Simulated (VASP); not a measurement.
# B8N7 (a cell with a defect) in VASP: further runs

B8N7 (a cell with a defect) is run at these levels: PBE; tasks: single point.

Everything below comes from runs of VASP 6.6.1. Logs are shortened: lines on timing, memory, paths and dates and some standing lists are left out, and cuts for length are marked.

## (1) The cell of the first run

The cell holds a defect, 15 atoms: a = 4.936 Å, b = 4.936 Å, c = 5.108 Å, α = 104.99°, β = 104.99°, γ = 117.68°.

## (2) Single point, PBE

Contents of INCAR:

```
ALGO = Normal ; EDIFF = 1E-7
ENCUT = 520 ; GGA = PE
ISIF = 2 ; ISMEAR = 0
LASPH = True ; LCHARG = False
LREAL = Auto ; LWAVE = False
NBANDS = 42 ; NELECT = 56.0
NELM = 100 ; PREC = Accurate
SIGMA = 0.05
```

Contents of KPOINTS:

```
k-points
0
Gamma
  6 6 6
```

Contents of POSCAR:

```
B8N7
1.0
   -1.2770455854     -2.2119078376     -4.2240394007
   -1.2770455854     -2.2119078376      4.2240394007
   -2.5540911709      4.4238156750      0.0000000000
B N
8 7
Direct
    0.6667526990      0.6665806343      0.8333333333
    0.6667526990      0.6665806343      0.3333333333
    0.1667526990      0.1665806343      0.8333333333
    0.1667526990      0.1665806343      0.3333333333
    0.0834193657      0.5832473010      0.1666666667
    0.0834193657      0.5832473010      0.6666666667
    0.5834193657      0.0832473010      0.1666666667
    0.5834193657      0.0832473010      0.6666666667
    0.7749634139      0.4001354785      0.4812747231
    0.3540806343      0.9792526990      0.8333333333
    0.3540806343      0.9792526990      0.3333333333
    0.2707473010      0.3959193657      0.1666666667
    0.2707473010      0.3959193657      0.6666666667
    0.7707473010      0.8959193657      0.1666666667
    0.7707473010      0.8959193657      0.6666666667
```

Potentials or basis: VASP PAW PBE potentials, release 64 (B, N).

Command:

```console
cat potpaw_PBE.64/B/POTCAR potpaw_PBE.64/N/POTCAR > POTCAR
mpirun -np 1 vasp_std > vasp.out
```

OUTCAR:

```text
EDIFF = 1E-7
   ENCUT = 520
   GGA = PE
   ISIF = 2
   ISMEAR = 0
   LASPH = True
   LREAL = Auto
   NELECT = 56.0
   NELM = 100
   PREC = Accurate

 ion  position               nearest neighbor table
   1  0.667  0.667  0.833-  15 1.57  13 1.57  14 1.57
   2  0.667  0.667  0.333-  14 1.57  12 1.57  15 1.57   9 1.88
   3  0.167  0.167  0.833-  13 1.57  15 1.57  12 1.57  10 1.58
   4  0.167  0.167  0.333-  12 1.57  14 1.57  13 1.57  11 1.58
   5  0.083  0.583  0.167-  11 1.57  12 1.58
   6  0.083  0.583  0.667-   9 1.25  10 1.57  13 1.58
   7  0.583  0.083  0.167-  11 1.57  10 1.57   9 1.57  14 1.58
   8  0.583  0.083  0.667-  10 1.57  11 1.57  15 1.58
   9  0.775  0.400  0.481-   6 1.25   7 1.57   2 1.88
  10  0.354  0.979  0.833-   8 1.57   6 1.57   7 1.57   3 1.58
  11  0.354  0.979  0.333-   7 1.57   5 1.57   8 1.57   4 1.58
  12  0.271  0.396  0.167-   4 1.57   2 1.57   3 1.57   5 1.58
  13  0.271  0.396  0.667-   3 1.57   1 1.57   4 1.57   6 1.58
  14  0.771  0.896  0.167-   2 1.57   4 1.57   1 1.57   7 1.58
  15  0.771  0.896  0.667-   1 1.57   3 1.57   2 1.57   8 1.58

  LATTYP: Found a face centered orthorhombic cell.
 ALAT       =     5.1081823418
 B/A-ratio  =     1.6538326622
 C/A-ratio  =     1.7320508075

  Lattice vectors:

 A1 = (  -3.8311367563,   2.2119078374,   4.2240394007)
 A2 = (  -5.1081823417,  -0.0000000002,   0.0000000000)
 A3 = (  -1.2770455854,  -2.2119078376,   4.2240394007)

Analysis of symmetry for initial positions (statically):
=====================================================================
 Subroutine PRICEL returns:
 Original cell was already a primitive cell.

 Routine SETGRP: Setting up the symmetry group for a
 face centered orthorhombic supercell.

 Subroutine GETGRP returns: Found  1 space group operations
 (whereof  1 operations were pure point group operations)
 out of a pool of  8 trial point group operations.

The static configuration has the point symmetry C_1 .

Analysis of symmetry for dynamics (positions and initial velocities):
=====================================================================
 Subroutine PRICEL returns:
 Original cell was already a primitive cell.

 Routine SETGRP: Setting up the symmetry group for a
 face centered orthorhombic supercell.

[... 144 lines left out ...]
   EFERMI =   0.00;   METHOD = LEGACY
   ISMEAR =     0;   SIGMA  =   0.05  broadening in eV -4-tet -1-fermi 0-gaus
   EFERMI_NEDOS =   21; number of points for ismear=-14 and -15
   IALGO  =     38    algorithm
   IMIX   =      4    mixing-type and parameters
     AMIX     =   0.40;   BMIX     =  1.00
     AMIX_MAG =   1.60;   BMIX_MAG =  1.00
  volume/ion in A,a.u.               =       6.36        42.94
  Fermi-wavevector in a.u.,A,eV,Ry     =   1.370483  2.589838 25.554792  1.878224
  Thomas-Fermi vector in A             =   2.496265
   LORBIT       =      0    0 simple, 1 ext, 2 COOP (PROOUT), +10 PAW based schemes
   GGA     = PE    functional components
   LHFCALC =     F    Hartree Fock is set to
   AEXX    =    0.0000 exact exchange contribution
   IVDW    =     0    specifies the selected vdW correction
   LEPSILON=     F    determine dielectric tensor
   LRPA    =     F    only Hartree local field effects (RPA)
 non-spin polarized calculation
 Gauss-broadening in eV      SIGMA  =   0.05
  energy-cutoff  :      520.00
  volume of cell :       95.45
 maximum number of plane-waves:      2616
 NGX is ok and might be reduce to    40

 number of electron      56.0000004 magnetization

 Free energy of the ion-electron system (eV)
  ---------------------------------------------------
  ext. energy  EPLUGINS =         0.00000000
  ---------------------------------------------------
  free energy    TOTEN  =      -139.50606841 eV

  energy without entropy =     -139.50314562  energy(sigma->0) =     -139.50460702

 E-fermi :   6.0850     XC(G=0): -12.1572

 val. band max:        6.0849548557   @ k =  -0.1667   0.5000   0.1667
 cond. band min:       6.0865640773   @ k =  -0.3333   0.3333   0.0000
 fundamental gap:      0.0016092216
 Fermi energy:         6.0849696230

 k-point     1 :       0.0000    0.0000    0.0000
  band No.  band energies     occupation
      1     -13.1861      2.00000
      2     -10.0857      2.00000
      3      -9.1804      2.00000
      4      -9.0111      2.00000
      5      -8.4181      2.00000
      6      -8.1322      2.00000
[... 1021 lines left out ...]
     39      15.6711      0.00000
     40      16.2915      0.00000

 [... further k-points ...]

 [bands above 40 left out]

------------------------ aborting loop because EDIFF is reached ----------------------------------------

  FORCE on cell =-STRESS in cart. coord.  units (eV):
  Direction    XX          YY          ZZ          XY          YZ          ZX
  --------------------------------------------------------------------------------------
  -------------------------------------------------------------------------------------
  Total      -22.0890202    -31.5116641    -34.5386174      5.3008636      3.4921421      4.2553025
  in kB     -370.7623785   -528.9206780   -579.7278388     88.9745572     58.6153162     71.4249004
  external PRESSURE =    -493.1369651 kB  Pullay stress =       0.0000000 kB

 VOLUME and BASIS-vectors are now :
 -----------------------------------------------------------------------------
  energy-cutoff  :      520.00
  volume of cell :       95.45
      direct lattice vectors                 reciprocal lattice vectors
    -1.277045585 -2.211907838 -4.224039401    -0.195764351 -0.113024601 -0.118370108
    -1.277045585 -2.211907838  4.224039401    -0.195764351 -0.113024601  0.118370108
    -2.554091171  4.423815675  0.000000000    -0.195764351  0.113024601  0.000000000

 POSITION                                       TOTAL-FORCE (eV/Angst)
 -----------------------------------------------------------------------------------
     -3.83114      0.73730     -0.00073         0.472168     -0.231806      4.729151
     -2.55409     -1.47461     -0.00073        -1.106833      2.025335      2.535714
     -2.55409      2.94921     -0.00073         0.530562     -0.203930      0.288484
     -1.27705      0.73730     -0.00073         0.008614      0.354716      0.594351
     -1.27705     -0.73730      2.11129        -2.757893     -1.730804     -3.992221
     -2.55409      1.47461      2.11129        -9.185945     -3.273931     -7.293636
     -1.27705     -0.73730     -2.11275         1.182095      2.081047     -1.483886
     -2.55409      1.47461     -2.11275         2.663789      1.964422     -2.139824
     -2.72987     -0.47014     -1.58329         6.334828     -3.709736      4.980089
     -3.83114      0.73730      2.64075        -1.723459     -0.754890      1.263936
     -2.55409     -1.47461      2.64075         4.232700      3.573204      1.588374
     -1.27705     -0.73730      0.52873         0.920004      0.454199      2.285267
     -2.55409      1.47461      0.52873        -1.041185     -0.106438     -1.131141
     -2.55409     -2.94921      0.52873         0.304686     -0.063202     -2.765366
     -3.83114     -0.73730      0.52873        -0.834132     -0.378187      0.540708
 -----------------------------------------------------------------------------------
    total drift:                               -0.000559      0.001525      0.003890

  FREE ENERGIE OF THE ION-ELECTRON SYSTEM (eV)
  ---------------------------------------------------
  free  energy   TOTEN  =      -139.5060684137 eV

  energy  without entropy=     -139.5031456198  energy(sigma->0) =     -139.50460702
```

OSZICAR:

```text
N       E                     dE             d eps       ncg     rms          rms(c)
DAV:   1     0.181214601084E+03    0.18121E+03   -0.29252E+04  9408   0.129E+03
DAV:   2    -0.131069056589E+03   -0.31228E+03   -0.29758E+03 11486   0.289E+02
DAV:   3    -0.146869418659E+03   -0.15800E+02   -0.15686E+02 12112   0.646E+01
DAV:   4    -0.147029606579E+03   -0.16019E+00   -0.15995E+00 12040   0.667E+00
DAV:   5    -0.147031631705E+03   -0.20251E-02   -0.20244E-02 12200   0.713E-01    0.188E+01
DAV:   6    -0.140089232634E+03    0.69424E+01   -0.28773E+01 11440   0.201E+01    0.872E+00
DAV:   7    -0.139641344381E+03    0.44789E+00   -0.24043E+00 11752   0.843E+00    0.536E+00
DAV:   8    -0.139520230224E+03    0.12111E+00   -0.49790E-01 11552   0.384E+00    0.280E+00
DAV:   9    -0.139510152572E+03    0.10078E-01   -0.18426E-01 11648   0.201E+00    0.572E-01
DAV:  10    -0.139506179859E+03    0.39727E-02   -0.25912E-02 11664   0.920E-01    0.255E-01
DAV:  11    -0.139505944115E+03    0.23574E-03   -0.67409E-03 11512   0.413E-01    0.133E-01
DAV:  12    -0.139506040868E+03   -0.96754E-04   -0.47795E-04 11664   0.121E-01    0.464E-02
DAV:  13    -0.139506060406E+03   -0.19538E-04   -0.13315E-04 11640   0.600E-02    0.147E-02
DAV:  14    -0.139506066617E+03   -0.62105E-05   -0.13078E-05 12192   0.215E-02    0.103E-02
DAV:  15    -0.139506067902E+03   -0.12850E-05   -0.28175E-06 11792   0.903E-03    0.490E-03
DAV:  16    -0.139506068321E+03   -0.41947E-06   -0.58820E-07 11344   0.440E-03    0.150E-03
DAV:  17    -0.139506068414E+03   -0.92319E-07   -0.64526E-08  6760   0.155E-03
   1 F= -.13950607E+03 E0= -.13950461E+03  d E =-.292279E-02
```

Run time: 37 min. Hardware: 1 thread of Intel Xeon 8259CL, shared host; peak memory 0.4 GiB.

Results:

* Free energy: -139.5061 eV
* Largest force: 12.178 eV/Å

Forces in eV/Å, atoms in the order of the input:
```
B    0.472 -0.232  4.729
B   -1.107  2.025  2.536
B    0.531 -0.204  0.288
B    0.009  0.355  0.594
B   -2.758 -1.731 -3.992
B   -9.186 -3.274 -7.294
B    1.182  2.081 -1.484
B    2.664  1.964 -2.140
N    6.335 -3.710  4.980
N   -1.723 -0.755  1.264
N    4.233  3.573  1.588
N    0.920  0.454  2.285
N   -1.041 -0.106 -1.131
N    0.305 -0.063 -2.765
N   -0.834 -0.378  0.541
```

Caveat: the cell carries a net charge on a neutralising background, which shifts energy and pressure; the cell differs from its parent crystal (atoms taken out, atom 9 moved 0.375 of the way to it and +0.350 Å across, host rigid); the cell is charged against a uniform background, so pressure and absolute levels hang on convention.

## (3) Single point, PBE

Contents of INCAR:

```
ALGO = Normal ; EDIFF = 1E-7
ENCUT = 520 ; GGA = PE
ISIF = 2 ; ISMEAR = 0
LASPH = T ; LCHARG = F
LREAL = Auto ; LWAVE = F
NBANDS = 42 ; NELECT = 56.0
NELM = 100 ; PREC = Accurate
SIGMA = 0.05
```

KPOINTS is that of step 2.

Edit POSCAR of step 2 so:

```diff
@@ -16,3 +16,3 @@
     0.5834193657      0.0832473010      0.6666666667
-    0.7749634139      0.4001354785      0.4812747231
+    0.6958461934      0.3210182581      0.1917161129
     0.3540806343      0.9792526990      0.8333333333
```

Potentials or basis: VASP PAW PBE potentials, release 64 (B, N).

Command:

```console
cat potpaw_PBE.64/B/POTCAR potpaw_PBE.64/N/POTCAR > POTCAR
mpirun -np 1 vasp_std > vasp.out
```

It took 39 min on 1 thread of Intel Xeon 8259CL, shared host; peak memory 0.4 GiB.

Results (log left out):

```
Free energy   : -131.4617 eV
Largest force : 64.862 eV/Å
```

Forces on the atoms (eV/Å):
```
B    -0.405  -0.229   3.385
B     1.850  -0.258   1.536
B     0.241   0.332   1.181
B     0.294  -0.154   0.448
B    -0.425   0.655  -2.144
B    -1.978   0.430  -2.936
B    29.615  39.793 -32.256
B     2.671   0.303  -1.780
N   -38.010 -42.366  31.102
N     3.824  -1.732   2.066
N     0.965   2.391   1.057
N     0.956   0.346   2.249
N     0.175   0.072   0.786
N     0.677   0.374  -3.357
N    -0.450   0.041  -1.339
```

Levels at points of the mesh, in eV from the Fermi level:
```csv
k point,band 25,band 26,band 27,band 28,band 29,band 30,band 31,band 32
"(0.00, 0.00, 0.00)",-1.20,-0.17,-0.03,0.27,0.99,3.06,4.71,5.61
"(0.50, 0.00, 0.00)",-1.54,-1.27,-0.93,-0.36,-0.01,3.12,4.27,5.13
"(0.00, 0.50, 0.50)",-1.58,-1.29,-0.86,-0.42,1.13,2.86,3.74,5.09
"(0.00, 0.50, 0.00)",-1.51,-1.17,-0.73,-0.47,-0.05,3.09,4.42,4.64
"(0.50, 0.00, 0.50)",-1.60,-1.34,-1.25,-0.27,1.03,2.97,3.86,5.06
"(0.50, 0.50, 0.00)",-1.41,-0.69,0.02,0.08,0.80,3.04,3.56,4.89
"(0.00, 0.00, 0.50)",-1.69,-1.29,-0.84,0.15,0.52,3.53,5.48,5.65
"(0.50, 0.50, 0.50)",-1.78,-1.49,-1.24,-1.04,0.37,3.25,4.02,4.99
```

Caveat: the cell carries a net charge on a neutralising background, which shifts energy and pressure; the cell differs from its parent crystal (atoms taken out, atom 9 moved -0.125 of the way to it and +0.700 Å across, host rigid); the cell is charged against a uniform background, so pressure and absolute levels hang on convention; atoms lie so close that the PAW spheres overlap strongly, which falsifies energies and pressures.

## (4) Single point, PBE

Contents of INCAR:

```
  ALGO = Normal
  EDIFF = 1E-6
  ENCUT = 520
  GGA = PE
  ISIF = 2
  ISMEAR = 0
  LASPH = T
  LCHARG = F
  LREAL = Auto
  LWAVE = F
  NBANDS = 42
  NELECT = 56.0
  NELM = 80
  PREC = Accurate
  SIGMA = 0.05
```

KPOINTS is that of step 3.

Edit POSCAR of step 3 so:

```diff
@@ -16,3 +16,3 @@
     0.5834193657      0.0832473010      0.6666666667
-    0.6958461934      0.3210182581      0.1917161129
+    1.0123150752      0.6374871399      0.4749505538
     0.3540806343      0.9792526990      0.8333333333
```

Command:

```console
cat potpaw_PBE.64/B/POTCAR potpaw_PBE.64/N/POTCAR > POTCAR
mpirun -np 1 vasp_std > vasp.out
```

Run time: 31 min. Hardware: 1 thread of Intel Xeon 8259CL, shared host; peak memory 0.4 GiB.

The run converged. Its results:

* Free energy: -136.4037 eV
* Largest force: 33.045 eV/Å

Forces in eV/Å, atoms in the order of the input:
```
B    -0.141   0.350   3.710
B    -2.235  -0.421   1.941
B    -0.192   0.052   1.141
B     0.048   0.039   0.448
B    -3.257   0.478  -1.934
B   -13.871  20.025 -17.555
B     2.720   2.837  -2.853
B     1.455   1.026  -1.940
N    21.622 -19.966  15.027
N    -3.189  -2.022   2.336
N    -1.648  -3.055   1.074
N     0.412  -0.069  -0.220
N    -0.554   0.906  -1.351
N    -0.202  -0.578  -0.187
N    -0.967   0.398   0.365
```

Levels at points of the mesh, in eV from the Fermi level:
```csv
k point,band 24,band 25,band 26,band 27,band 28,band 29,band 30,band 31,band 32,band 33
"(0.00, 0.00, 0.00)",-1.62,-1.57,-0.85,-0.01,0.15,1.08,2.82,4.91,6.01,6.49
"(0.50, 0.00, 0.00)",-2.02,-1.48,-1.38,-0.77,-0.68,0.22,3.19,3.98,4.99,5.58
"(0.00, 0.50, 0.50)",-1.99,-1.58,-1.47,-1.26,-1.15,0.84,3.21,3.65,5.04,5.58
"(0.00, 0.50, 0.00)",-2.11,-1.73,-1.42,-1.14,-0.72,0.32,3.01,3.95,5.07,5.69
"(0.50, 0.00, 0.50)",-2.22,-1.85,-1.42,-1.31,-0.35,0.60,3.17,3.71,4.80,5.60
"(0.50, 0.50, 0.00)",-1.90,-1.26,-0.86,0.00,0.07,0.73,3.02,3.83,4.77,5.98
"(0.00, 0.00, 0.50)",-2.08,-1.73,-1.30,-1.10,-0.39,0.02,3.53,5.37,5.51,5.91
"(0.50, 0.50, 0.50)",-2.88,-1.77,-1.42,-1.23,-0.53,-0.01,3.51,3.77,4.83,5.34
```

Caveat: the cell carries a net charge on a neutralising background, which shifts energy and pressure; the cell differs from its parent crystal (atoms taken out, atom 9 moved 0.125 of the way to it and -0.700 Å across, host rigid); the cell is charged against a uniform background, so pressure and absolute levels hang on convention.

(Part 1 of 2 ends here.)
